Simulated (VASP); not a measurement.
# Cr (Im-3m) in VASP: single point with PBEsol

Aim: the single point of Cr with PBEsol.

Everything below comes from runs of VASP 6.6.1. Logs are shortened: lines on timing, memory, paths and dates and some standing lists are left out, and cuts for length are marked.

**1. The cell of the first run**

Symmetry: Im-3m, No. 229, cubic system. Conventional cell: a = 2.784 Å, b = 2.784 Å, c = 2.784 Å, α = 90.00°, β = 90.00°, γ = 90.00°. Within 3.2 Å of Cr (site symmetry m-3m) lie 14 Cr at 2.41 to 2.78 Å.

**2. Single point, PBEsol**

Contents of INCAR:

```
SYSTEM = Cr
PREC = Accurate
ENCUT = 520
EDIFF = 1E-6
ISMEAR = 0
SIGMA = 0.1
LREAL = .False.
LASPH = .True.
NELM = 100
ALGO = Fast
ISIF = 2
LWAVE = .False.
LCHARG = .True.
GGA = PS
LELF = .True.
LVHAR = .True.
NBANDS = 19
```

Contents of KPOINTS:

```
Automatic mesh
0
Gamma
  38 38 38
  0 0 0
```

Contents of POSCAR:

```
Cr
1.0
    2.7835298009      0.0000000000      0.0000000000
    0.0000000000      2.7835298009      0.0000000000
    0.0000000000      0.0000000000      2.7835298009
Cr
2
Direct
    0.0000000000      0.0000000000      0.0000000000
    0.5000000000      0.5000000000      0.5000000000
```

Potentials or basis: VASP PAW PBE potentials, release 64 (Cr_pv).

On the command line:

```
$ cat potpaw_PBE.64/Cr_pv/POTCAR > POTCAR
$ mpirun -np 1 vasp_std > vasp.out
```

OUTCAR:

```text
SYSTEM = Cr
   PREC = Accurate
   ENCUT = 520
   EDIFF = 1E-6
   ISMEAR = 0
   LREAL = .False.
   LASPH = .True.
   NELM = 100
   ISIF = 2
   GGA = PS

 ion  position               nearest neighbor table
   1  0.000  0.000  0.000-   2 2.41   2 2.41   2 2.41   2 2.41   2 2.41   2 2.41   2 2.41   2 2.41

   2  0.500  0.500  0.500-   1 2.41   1 2.41   1 2.41   1 2.41   1 2.41   1 2.41   1 2.41   1 2.41

  LATTYP: Found a simple cubic cell.
 ALAT       =     2.7835298009

  Lattice vectors:

 A1 = (   2.7835298009,   0.0000000000,   0.0000000000)
 A2 = (   0.0000000000,   2.7835298009,   0.0000000000)
 A3 = (   0.0000000000,   0.0000000000,   2.7835298009)

Analysis of symmetry for initial positions (statically):
=====================================================================
 Subroutine PRICEL returns following result:

  LATTYP: Found a body centered cubic cell.
 ALAT       =     2.7835298009

  Lattice vectors:

 A1 = (   1.3917649004,   1.3917649004,  -1.3917649004)
 A2 = (  -1.3917649004,   1.3917649004,   1.3917649004)
 A3 = (   1.3917649004,  -1.3917649004,   1.3917649004)

   2 primitive cells build up your supercell.

 Routine SETGRP: Setting up the symmetry group for a
 simple cubic supercell.

 Subroutine GETGRP returns: Found 48 space group operations
 (whereof 48 operations were pure point group operations)
 out of a pool of 48 trial point group operations.

The static configuration has the point symmetry O_h .

Analysis of symmetry for dynamics (positions and initial velocities):
=====================================================================
 Subroutine PRICEL returns following result:

  LATTYP: Found a body centered cubic cell.
 ALAT       =     2.7835298009

  Lattice vectors:

 A1 = (   1.3917649004,   1.3917649004,  -1.3917649004)
 A2 = (  -1.3917649004,   1.3917649004,   1.3917649004)
 A3 = (   1.3917649004,  -1.3917649004,   1.3917649004)

   2 primitive cells build up your supercell.

 Routine SETGRP: Setting up the symmetry group for a
 simple cubic supercell.

 Subroutine GETGRP returns: Found 48 space group operations
 (whereof 48 operations were pure point group operations)
 out of a pool of 48 trial point group operations.

The dynamic configuration has the point symmetry O_h .

[... 89 lines left out ...]
   ICHARG =      2    charge: 1-file 2-atom 10-const
   ISPIN  =      1    spin polarized calculation?
   LNONCOLLINEAR =      F non collinear calculations
   LSORBIT =      F    spin-orbit coupling
   LASPH  =      T    aspherical Exc in radial PAW
   ENCUT  =  520.0 eV  38.22 Ry    6.18 a.u.   5.18  5.18  5.18*2*pi/ulx,y,z
   NELM   =    100;   NELMIN=  2; NELMDL= -5     # of ELM steps
   EDIFF  = 0.1E-05   stopping-criterion for ELM
   LREAL  =      F    real-space projection
   EDIFFG = 0.1E-04   stopping-criterion for IOM
   NSW    =      0    number of steps for IOM
   IBRION =     -1    ionic relax: 0-MD 1-quasi-New 2-CG
   NFREE  =      0    steps in history (QN), initial steepest desc. (CG)
   ISIF   =      2    stress and relaxation
   ISYM   =      2    0-nonsym 1-usesym 2-fastsym
   POTIM  = 0.5000    time-step for ionic-motion
   TEBEG  =    0.0;   TEEND  =   0.0 temperature during run
   PSTRESS=    0.0 pullay stress
   NELECT =      24.0000    total number of electrons
   NUPDOWN=      -1.0000    fix difference up-down
   EMIN   =  10.00;   EMAX   =-10.00  energy-range for DOS
   EFERMI =   0.00;   METHOD = LEGACY
   ISMEAR =     0;   SIGMA  =   0.10  broadening in eV -4-tet -1-fermi 0-gaus
   EFERMI_NEDOS =   21; number of points for ismear=-14 and -15
   IALGO  =     68    algorithm
   IMIX   =      4    mixing-type and parameters
     AMIX     =   0.40;   BMIX     =  1.00
     AMIX_MAG =   1.60;   BMIX_MAG =  1.00
  volume/ion in A,a.u.               =      10.78        72.77
  Fermi-wavevector in a.u.,A,eV,Ry     =   1.696482  3.205887 39.158284  2.878053
  Thomas-Fermi vector in A             =   2.777337
   LORBIT       =      0    0 simple, 1 ext, 2 COOP (PROOUT), +10 PAW based schemes
   GGA     = PS    functional components
   LHFCALC =     F    Hartree Fock is set to
   AEXX    =    0.0000 exact exchange contribution
   IVDW    =     0    specifies the selected vdW correction
   LEPSILON=     F    determine dielectric tensor
   LRPA    =     F    only Hartree local field effects (RPA)
 non-spin polarized calculation
 RMM-DIIS sequential band-by-band and
 Gauss-broadening in eV      SIGMA  =   0.10
  energy-cutoff  :      520.00
  volume of cell :       21.57
 maximum number of plane-waves:       624
 NGX is ok and might be reduce to    24
   NGX = 11   NGY = 11   NGZ = 11

 number of electron      24.0000016 magnetization

 Free energy of the ion-electron system (eV)
  ---------------------------------------------------
  ext. energy  EPLUGINS =         0.00000000
  ---------------------------------------------------
  free energy    TOTEN  =       -20.46874679 eV

  energy without entropy =      -20.46225060  energy(sigma->0) =      -20.46549869

 E-fermi :  11.8521     XC(G=0): -14.2426

 val. band max:       11.8515047636   @ k =   0.4211   0.0526   0.0263
 cond. band min:      11.8526630961   @ k =   0.2105   0.2105   0.0263
 fundamental gap:      0.0011583325
 Fermi energy:        11.8520695045

 k-point     1 :       0.0000    0.0000    0.0000
  band No.  band energies     occupation
      1     -31.4268      2.00000
      2     -31.4268      2.00000
      3     -31.4268      2.00000
      4     -30.6458      2.00000
      5     -30.6458      2.00000
      6     -30.6458      2.00000
[... 505 lines left out ...]
      6     -30.6604      2.00000
[... 11 lines left out ...]
     18      18.9646      0.00000
     19      21.9602      0.00000

 [... further k-points ...]

------------------------ aborting loop because EDIFF is reached ----------------------------------------

  FORCE on cell =-STRESS in cart. coord.  units (eV):
  Direction    XX          YY          ZZ          XY          YZ          ZX
  --------------------------------------------------------------------------------------
  -------------------------------------------------------------------------------------
  Total        1.2262210      1.2262210      1.2262210      0.0000000      0.0000000     -0.0000000
  in kB       91.0944071     91.0944071     91.0944071      0.0000000      0.0000000     -0.0000000
  external PRESSURE =      91.0944071 kB  Pullay stress =       0.0000000 kB

 VOLUME and BASIS-vectors are now :
 -----------------------------------------------------------------------------
  energy-cutoff  :      520.00
  volume of cell :       21.57
      direct lattice vectors                 reciprocal lattice vectors
     2.783529801  0.000000000  0.000000000     0.359256078  0.000000000  0.000000000
     0.000000000  2.783529801  0.000000000     0.000000000  0.359256078  0.000000000
     0.000000000  0.000000000  2.783529801     0.000000000  0.000000000  0.359256078

 POSITION                                       TOTAL-FORCE (eV/Angst)
 -----------------------------------------------------------------------------------
      0.00000      0.00000      0.00000        -0.000000      0.000000     -0.000000
      1.39176      1.39176      1.39176         0.000000     -0.000000      0.000000
 -----------------------------------------------------------------------------------
    total drift:                                0.000000      0.000000     -0.000000

  FREE ENERGIE OF THE ION-ELECTRON SYSTEM (eV)
  ---------------------------------------------------
  free  energy   TOTEN  =       -20.4687467869 eV

  energy  without entropy=      -20.4622506025  energy(sigma->0) =      -20.46549869
```

OSZICAR:

```text
N       E                     dE             d eps       ncg     rms          rms(c)
DAV:   1     0.237014821591E+03    0.23701E+03   -0.13762E+04 58584   0.157E+03
DAV:   2    -0.159018328494E+02   -0.25292E+03   -0.24715E+03 59247   0.441E+02
DAV:   3    -0.239017750592E+02   -0.79999E+01   -0.79010E+01 62143   0.938E+01
DAV:   4    -0.240193823594E+02   -0.11761E+00   -0.11735E+00 78093   0.104E+01
DAV:   5    -0.240213979147E+02   -0.20156E-02   -0.20113E-02 63691   0.130E+00    0.212E+01
RMM:   6    -0.204907046986E+02    0.35307E+01   -0.14012E+01 59796   0.383E+01    0.273E+00
RMM:   7    -0.204909259632E+02   -0.22126E-03   -0.68516E-01 61733   0.607E+00    0.142E+00
RMM:   8    -0.204699584280E+02    0.20968E-01   -0.25974E-02 63554   0.182E+00    0.424E-01
RMM:   9    -0.204685692579E+02    0.13892E-02   -0.63193E-03 70710   0.781E-01    0.711E-02
RMM:  10    -0.204687047783E+02   -0.13552E-03   -0.16212E-03 79923   0.399E-01    0.663E-02
RMM:  11    -0.204688633658E+02   -0.15859E-03   -0.92543E-04 66670   0.351E-01    0.113E-01
RMM:  12    -0.204687631085E+02    0.10026E-03   -0.27049E-04 72804   0.178E-01    0.103E-01
RMM:  13    -0.204687403725E+02    0.22736E-04   -0.15252E-04 67225   0.136E-01    0.153E-02
RMM:  14    -0.204687452669E+02   -0.48944E-05   -0.82744E-05 84138   0.645E-02    0.459E-03
RMM:  15    -0.204687464150E+02   -0.11480E-05   -0.12471E-05 70155   0.203E-02    0.547E-03
RMM:  16    -0.204687467869E+02   -0.37193E-06   -0.29794E-06 54842   0.905E-03
   1 F= -.20468747E+02 E0= -.20465499E+02  d E =-.649618E-02
```

It took 8.8 min on 1 thread of Intel Xeon Platinum 8259CL at 2.50GHz (Skylake/Cascade Lake), shared host; peak memory 0.6 GiB.

Results:

| Item | Value |
| --- | --- |
| Free energy | -20.4687 eV |
| Pressure | 9.1 GPa |
| Band gap on the k mesh | zero (bands 12 and 13 overlap by 1.70 eV) |

Caveat: the cell stands under pressure; the PAW data sets were made with another functional, which shifts forces and pressure a little; the run has no spin polarisation.
